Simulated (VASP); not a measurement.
# In3Cu (P-1) in VASP: single point with PBE+D3(BJ)+U

Aim: the single point of In3Cu with PBE+D3(BJ)+U.

Everything below comes from runs of VASP 6.6.1. Logs are shortened: lines on timing, memory, paths and dates and some standing lists are left out, and cuts for length are marked.

## Step 1: The cell of the first run

The typed cell holds 4 atoms: a = 4.654 Å, b = 4.772 Å, c = 4.692 Å, α = 94.15°, β = 90.18°, γ = 86.16°.

## Step 2: Single point, PBE+D3(BJ)+U

File INCAR:

```
PREC = Accurate
ENCUT = 600
EDIFF = 1E-6
ISMEAR = 0
SIGMA = 0.1
LREAL = False
LASPH = True
NELM = 200
ALGO = Normal
ISIF = 2
LWAVE = False
LCHARG = True
LMAXMIX = 4
LDAU = True
LDAUTYPE = 2
LDAUL = 2 -1
LDAUU = 7.5 0
LDAUJ = 0 0
LDAUPRINT = 1
GGA = PE
IVDW = 12
LELF = True
LVHAR = True
NBANDS = 33
GGA_COMPAT = False
```

File KPOINTS:

```
Automatic mesh
0
Gamma
  2 2 2
```

File POSCAR:

```
In3Cu
1.0
    4.6511143657      0.1576787373     -0.0045608198
    0.1576787373      4.7665144235     -0.1713477741
   -0.0045608198     -0.1713477741      4.6889316192
In Cu
3 1
Direct
    0.0000000000      0.5000000000      0.5000000000
    0.5000000000      0.0000000000      0.5000000000
    0.5000000000      0.5000000000      0.0000000000
    0.0000000000      0.0000000000      0.0000000000
```

Potentials or basis: VASP PAW PBE potentials, release 64 (In_d, Cu).

On the command line:

```console
cat potpaw_PBE.64/In_d/POTCAR potpaw_PBE.64/Cu/POTCAR > POTCAR
mpirun -np 1 vasp_std > vasp.out
```

OUTCAR:

```text
PREC = Accurate
   ENCUT = 600
   EDIFF = 1E-6
   ISMEAR = 0
   LREAL = False
   LASPH = True
   NELM = 200
   ISIF = 2
   GGA = PE
   IVDW = 12
 IVDW          = 12

 ion  position               nearest neighbor table
   1  0.000  0.500  0.500-   2 3.22   2 3.22   4 3.22   4 3.22   3 3.30   3 3.30   3 3.31   3 3.31
                             2 3.44   2 3.44
   2  0.500  0.000  0.500-   1 3.22   1 3.22   3 3.22   3 3.22   4 3.30   4 3.30   4 3.31   4 3.31
                             1 3.44   1 3.44   3 3.47   3 3.47
   3  0.500  0.500  0.000-   4 3.22   4 3.22   2 3.22   2 3.22   1 3.30   1 3.30   1 3.31   1 3.31
                             2 3.47   2 3.47
   4  0.000  0.000  0.000-   3 3.22   3 3.22   1 3.22   1 3.22   2 3.30   2 3.30   2 3.31   2 3.31

  LATTYP: Found a triclinic cell.
 ALAT       =    10.3260561230
 B/A-ratio  =     1.0008571865
 C/A-ratio  =     1.3570698520
 COS(alpha) =     0.0023833570
 COS(beta)  =     0.6031613385
 COS(gamma) =     0.7960346068

  Lattice vectors:

 A1 = (  -0.3107966548,  -9.3616810729,  -4.3462360710)
 A2 = (   4.3357568911,  -9.3753501097,   0.3381347284)
 A3 = (  -9.4507858291,  -4.7391763499,  -9.1973938247)

Analysis of symmetry for initial positions (statically):
=====================================================================
 Subroutine PRICEL returns:
 Original cell was already a primitive cell.

 Routine SETGRP: Setting up the symmetry group for a
 triclinic supercell.

 Subroutine GETGRP returns: Found  2 space group operations
 (whereof  2 operations were pure point group operations)
 out of a pool of  2 trial point group operations.

The static configuration has the point symmetry S_2 .

Analysis of symmetry for dynamics (positions and initial velocities):
=====================================================================
 Subroutine PRICEL returns:
 Original cell was already a primitive cell.

 Routine SETGRP: Setting up the symmetry group for a
 triclinic supercell.

 Subroutine GETGRP returns: Found  2 space group operations
 (whereof  2 operations were pure point group operations)
 out of a pool of  2 trial point group operations.

The dynamic configuration has the point symmetry S_2 .

 Subroutine INISYM returns: Found  2 space group operations
 (whereof  2 operations are pure point group operations),
 and found     1 'primitive' translations

----------------------------------------------------------------------------------------

                                     Primitive cell

  volume of cell :     103.6988

  direct lattice vectors                    reciprocal lattice vectors
     4.651114366  0.157678737 -0.004560820     0.215243640 -0.007122200 -0.000050904
     0.157678737  4.766514424 -0.171347774    -0.007122200  0.210308541  0.007678384
    -0.004560820 -0.171347774  4.688931619    -0.000050904  0.007678384  0.213548741

  length of vectors
     4.653788589  4.772198905  4.692063575     0.215361447  0.210569147  0.213686744

  position of ions in fractional coordinates (direct lattice)
     0.000000000  0.500000000  0.500000000
     0.500000000  0.000000000  0.500000000
     0.500000000  0.500000000  0.000000000
     0.000000000  0.000000000  0.000000000

  ion indices of the primitive-cell ions
   primitive index   ion index
                 1           1
                 2           2
                 3           3
                 4           4

----------------------------------------------------------------------------------------

 KPOINTS: Automatic mesh

[... 28 lines left out ...]
 -0.000000  0.000000  0.500000      1.000000
  0.500000 -0.000000  0.500000      1.000000
 -0.000000  0.500000  0.500000      1.000000
  0.500000  0.500000  0.500000      1.000000
   k-points           NKPTS =      8   k-points in BZ     NKDIM =      8   number of bands    NBANDS=     33
   number of dos      NEDOS =    301   number of ions     NIONS =      4
   total plane-waves  NPLWV =  64000
   dimension x,y,z NGX =    40 NGY =   40 NGZ =   40
   dimension x,y,z NGXF=    80 NGYF=   80 NGZF=   80
   ions per type =               3   1
   NGX,Y,Z   is equivalent  to a cutoff of  14.29, 13.93, 14.17 a.u.
   NGXF,Y,Z  is equivalent  to a cutoff of  28.58, 27.87, 28.35 a.u.
 SYSTEM =  unknown system
   PREC   = accura    normal or accurate (medium, high low for compatibility)
   ISTART =      0    job   : 0-new  1-cont  2-samecut
   ICHARG =      2    charge: 1-file 2-atom 10-const
   ISPIN  =      1    spin polarized calculation?
   LNONCOLLINEAR =      F non collinear calculations
   LSORBIT =      F    spin-orbit coupling
   LASPH  =      T    aspherical Exc in radial PAW
   ENCUT  =  600.0 eV  44.10 Ry    6.64 a.u.   9.29  9.53  9.37*2*pi/ulx,y,z
   NELM   =    200;   NELMIN=  2; NELMDL= -5     # of ELM steps
   EDIFF  = 0.1E-05   stopping-criterion for ELM
   LREAL  =      F    real-space projection
   EDIFFG = 0.1E-04   stopping-criterion for IOM
   NSW    =      0    number of steps for IOM
   IBRION =     -1    ionic relax: 0-MD 1-quasi-New 2-CG
   NFREE  =      0    steps in history (QN), initial steepest desc. (CG)
   ISIF   =      2    stress and relaxation
   ISYM   =      2    0-nonsym 1-usesym 2-fastsym
   POTIM  = 0.5000    time-step for ionic-motion
   TEBEG  =    0.0;   TEEND  =   0.0 temperature during run
   PSTRESS=    0.0 pullay stress
   NELECT =      50.0000    total number of electrons
   NUPDOWN=      -1.0000    fix difference up-down
   EMIN   =  10.00;   EMAX   =-10.00  energy-range for DOS
   EFERMI =   0.00;   METHOD = LEGACY
   ISMEAR =     0;   SIGMA  =   0.10  broadening in eV -4-tet -1-fermi 0-gaus
   EFERMI_NEDOS =   21; number of points for ismear=-14 and -15
   IALGO  =     38    algorithm
   IMIX   =      4    mixing-type and parameters
     AMIX     =   0.40;   BMIX     =  1.00
     AMIX_MAG =   1.60;   BMIX_MAG =  1.00
  volume/ion in A,a.u.               =      25.92       174.95
  Fermi-wavevector in a.u.,A,eV,Ry     =   1.283730  2.425898 22.421888  1.647962
  Thomas-Fermi vector in A             =   2.415965
   LORBIT       =      0    0 simple, 1 ext, 2 COOP (PROOUT), +10 PAW based schemes
 LDA+U is selected, type is set to LDAUTYPE =  2
   angular momentum for each species LDAUL =     2   -1
   U (eV)           for each species LDAUU =   7.5  0.0
   J (eV)           for each species LDAUJ =   0.0  0.0
   GGA     = PE    functional components
   LHFCALC =     F    Hartree Fock is set to
   AEXX    =    0.0000 exact exchange contribution
   IVDW    =    12    specifies the selected vdW correction
   LEPSILON=     F    determine dielectric tensor
   LRPA    =     F    only Hartree local field effects (RPA)
 non-spin polarized calculation
 Gauss-broadening in eV      SIGMA  =   0.10
  energy-cutoff  :      600.00
  volume of cell :      103.70
 maximum number of plane-waves:      3484
 NGX is ok and might be reduce to    40
   NGX = 19   NGY = 19   NGZ = 19

atom =   1  type =  1  l = 2

 onsite density matrix

spin component  1
[... 83 lines left out ...]
  o =  0.9951  v = -0.1717 -0.4783  0.3126  0.5769 -0.5579  0.0000  0.0000  0.0000  0.0000  0.0000      0.0000  0.0000  0.0000  0.0000  0.0000  0.0000  0.0000  0.0000  0.0000  0.0000
  o =  0.9951  v =  0.0000  0.0000  0.0000  0.0000  0.0000 -0.1717 -0.4783  0.3126  0.5769 -0.5579      0.0000  0.0000  0.0000  0.0000  0.0000  0.0000  0.0000  0.0000  0.0000  0.0000
  o =  0.9957  v =  0.2072  0.1834 -0.4340  0.7842  0.3467  0.0000  0.0000  0.0000  0.0000  0.0000      0.0000  0.0000  0.0000  0.0000  0.0000  0.0000  0.0000  0.0000  0.0000  0.0000
  o =  0.9957  v =  0.0000  0.0000  0.0000  0.0000  0.0000  0.2072  0.1834 -0.4340  0.7842  0.3467      0.0000  0.0000  0.0000  0.0000  0.0000  0.0000  0.0000  0.0000  0.0000  0.0000
  o =  0.9962  v = -0.5245 -0.1627  0.4579  0.1260  0.6877  0.0000  0.0000  0.0000  0.0000  0.0000      0.0000  0.0000  0.0000  0.0000  0.0000  0.0000  0.0000  0.0000  0.0000  0.0000
  o =  0.9962  v =  0.0000  0.0000  0.0000  0.0000  0.0000 -0.5245 -0.1627  0.4579  0.1260  0.6877      0.0000  0.0000  0.0000  0.0000  0.0000  0.0000  0.0000  0.0000  0.0000  0.0000
  o =  0.9971  v =  0.0000  0.0000  0.0000  0.0000  0.0000 -0.6538  0.6781 -0.0745  0.1094 -0.3087      0.0000  0.0000  0.0000  0.0000  0.0000  0.0000  0.0000  0.0000  0.0000  0.0000
  o =  0.9971  v = -0.6538  0.6781 -0.0745  0.1094 -0.3087  0.0000  0.0000  0.0000  0.0000  0.0000      0.0000  0.0000  0.0000  0.0000  0.0000  0.0000  0.0000  0.0000  0.0000  0.0000
  o =  0.9993  v =  0.0000  0.0000  0.0000  0.0000  0.0000 -0.4744 -0.5014 -0.7062 -0.1564  0.0184      0.0000  0.0000  0.0000  0.0000  0.0000  0.0000  0.0000  0.0000  0.0000  0.0000
  o =  0.9993  v = -0.4744 -0.5014 -0.7062 -0.1564  0.0184  0.0000  0.0000  0.0000  0.0000  0.0000      0.0000  0.0000  0.0000  0.0000  0.0000  0.0000  0.0000  0.0000  0.0000  0.0000

 number of electron      50.0000011 magnetization

 Free energy of the ion-electron system (eV)
  ---------------------------------------------------
  ext. energy  EPLUGINS =         0.00000000
  ---------------------------------------------------
  free energy    TOTEN  =        -8.97713277 eV

  energy without entropy =       -8.96304462  energy(sigma->0) =       -8.97008869

 E-fermi :   6.5351     XC(G=0):  -9.9009

 val. band max:        6.4975106362   @ k =  -0.0000   0.5000  -0.0000
 cond. band min:       6.5939821708   @ k =   0.5000  -0.0000  -0.0000
 fundamental gap:      0.0964715345
 Fermi energy:         6.5351466369

 k-point     1 :       0.0000    0.0000    0.0000
  band No.  band energies     occupation
      1     -12.3020      2.00000
      2     -12.2697      2.00000
      3     -12.2521      2.00000
      4     -12.2416      2.00000
      5     -12.1301      2.00000
      6     -12.1205      2.00000
[... 277 lines left out ...]
     32      15.3638      0.00000
     33      15.4101      0.00000

------------------------ aborting loop because EDIFF is reached ----------------------------------------

 Edisp (eV)   -1.28105

 E8    (eV) :    -0.6197

  FORCE on cell =-STRESS in cart. coord.  units (eV):
  Direction    XX          YY          ZZ          XY          YZ          ZX
  --------------------------------------------------------------------------------------
  -------------------------------------------------------------------------------------
  Total      -3.78268    -2.02010    -3.53452     2.10202    -2.26711    -0.43817
  in kB     -58.44351   -31.21121   -54.60935    32.47687   -35.02748    -6.76986
  external pressure =      -48.09 kB  Pullay stress =        0.00 kB

 VOLUME and BASIS-vectors are now :
 -----------------------------------------------------------------------------
  energy-cutoff  :      600.00
  volume of cell :      103.70
      direct lattice vectors                 reciprocal lattice vectors
     4.651114366  0.157678737 -0.004560820     0.215243640 -0.007122200 -0.000050904
     0.157678737  4.766514424 -0.171347774    -0.007122200  0.210308541  0.007678384
    -0.004560820 -0.171347774  4.688931619    -0.000050904  0.007678384  0.213548741

 POSITION                                       TOTAL-FORCE (eV/Angst)
 -----------------------------------------------------------------------------------
      0.07656      2.29758      2.25879        -0.000000     -0.000000      0.000000
      2.32328     -0.00683      2.34219        -0.000000     -0.000000      0.000000
      2.40440      2.46210     -0.08795         0.000000      0.000000      0.000000
      0.00000      0.00000      0.00000        -0.000000      0.000000      0.000000
 -----------------------------------------------------------------------------------
    total drift:                               -0.000000     -0.000000     -0.000000

  FREE ENERGIE OF THE ION-ELECTRON SYSTEM (eV)
  ---------------------------------------------------
  free  energy   TOTEN  =       -10.2581780343 eV

  energy  without entropy=      -10.2440898899  energy(sigma->0) =      -10.25113396
```

Wall time 35 s (1 thread of Intel Xeon 8481C, shared host); peak memory 0.25 GiB.

What came out:

```yaml
Free_energy: -10.2582 eV
Pressure: -4.8 GPa
Band_gap_on_the_k_mesh: zero (bands 25 and 26 overlap by 3.42 eV)
Dispersion_energy_per_atom: -0.320 eV
```

Eigenvalues of the final occupation matrices:
| site | spin | trace | eigenvalues |
| --- | --- | --- | --- |
| site 1 d | 1 | 4.98 | 1.00 1.00 1.00 1.00 1.00 |
| site 1 d | 2 | 4.98 | 1.00 1.00 1.00 1.00 1.00 |
| site 2 d | 1 | 4.99 | 1.00 1.00 1.00 1.00 1.00 |
| site 2 d | 2 | 4.99 | 1.00 1.00 1.00 1.00 1.00 |
| site 3 d | 1 | 4.98 | 1.00 1.00 1.00 1.00 1.00 |
| site 3 d | 2 | 4.98 | 1.00 1.00 1.00 1.00 1.00 |

Caveat: the k points lie up to 0.68 Å⁻¹ apart, too coarse for converged energies and pressures of a metal; spin-orbit coupling is left out, which moves the levels of the heavy elements; U without spin polarisation on a metal has little footing; the U is typed as a test and isn't derived for this compound.

The gap in the log of VASP goes by the Fermi energy; the results here count the filled bands.